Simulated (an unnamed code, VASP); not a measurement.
# TiSnTe3 in VASP and in the unnamed code

The input INCAR:

```
PREC = Accurate
ENCUT = 500
EDIFF = 1E-6
ISMEAR = 0
SIGMA = 0.2
LREAL = False
LASPH = True
NELM = 120
ALGO = Normal
ISIF = 2
LWAVE = False
LCHARG = False
GGA = PE
NBANDS = 55
GGA_COMPAT = False
```

KPOINTS

```
Automatic mesh
0
Gamma
  4 4 2
```

Contents of POSCAR:

```
TiSnTe3
1.0
   -3.8005892849      2.1942712467      3.1119226048
    0.0000000000     -4.3885424934      3.1119226048
    7.6011785698      4.3885424934      6.2238452096
Ti Sn Te
2 2 6
Direct
    0.5000000000      0.5000000000      0.2500000000
    0.5000000000      0.5000000000      0.7500000000
    1.0000000000      0.0000000000      0.5000000000
    0.0000000000      0.0000000000      0.0000000000
    0.5000000000      0.0000000000      0.2500000000
    0.5000000000      0.0000000000      0.7500000000
    0.5000000000      0.5000000000      0.0000000000
    0.5000000000      0.5000000000      0.5000000000
    1.0000000000      0.5000000000      0.2500000000
    1.0000000000      0.5000000000      0.7500000000
```

Input for the unnamed code:

```yaml
crystal:
  lattice:
    - [-3.8005892849, 2.1942712467, 3.1119226048]
    - [0.0, -4.3885424934, 3.1119226048]
    - [7.6011785698, 4.3885424934, 6.2238452096]
  atoms:
    - { symbol: Ti, position: [0.5, 0.5, 0.25] }
    - { symbol: Ti, position: [0.5, 0.5, 0.75] }
    - { symbol: Sn, position: [1.0, 0.0, 0.5] }
    - { symbol: Sn, position: [0.0, 0.0, 0.0] }
    - { symbol: Te, position: [0.5, 0.0, 0.25] }
    - { symbol: Te, position: [0.5, 0.0, 0.75] }
    - { symbol: Te, position: [0.5, 0.5, 0.0] }
    - { symbol: Te, position: [0.5, 0.5, 0.5] }
    - { symbol: Te, position: [1.0, 0.5, 0.25] }
    - { symbol: Te, position: [1.0, 0.5, 0.75] }
basis:
  ecutwfc: 420
kpoints:
  mp_grid: { grid: [4, 4, 2] }
hamiltonian:
  xc: pbe
scf:
  occupations: { method: gaussian, width: 0.2 }
  lower_state_search: "off"
output:
  forces: true
  stress: true
  eigenvalues: true
```

Alike in both runs: task single point; functional PBE; k mesh 4 × 4 × 2; occupations gaussian, width 0.2 eV; no spin polarisation.

```csv
,VASP,unnamed code
version,VASP 6.6.1,unnamed code
potentials or method,"VASP PAW PBE potentials, release 64 (Ti_sv, Sn_d, Te)","scalar-relativistic, plane waves, PAW"
plane-wave cutoff (eV),500,420
valence electrons in the cell,88,148
```

```csv
,VASP,unnamed code,unnamed code less VASP
gap on the k mesh at the Fermi level (eV),none,none,-
pressure (GPa),0.0,0.0,+0.03
```

A gap of «none» marks a metal or a gap that the smearing closes. VASP's potentials hold 88 valence electrons a cell and the unnamed code's 148, so a difference there can come from the potentials and not from the codes.

Neither program's run includes spin-orbit coupling.

Run times:

- unnamed code: 16 s of wall time on 1 thread of an Arm Neoverse V2, started by `dft run input.yaml --threads 1 --pin off --max-ram 2560MiB --backend cpu --events-out ev --progress --plain --runs-dir out`.

Each run was timed once on a host shared with other jobs, which can slow it. A run may also have computed things that aren't shown. The unnamed code was a development build. These times show the scale of the cost.
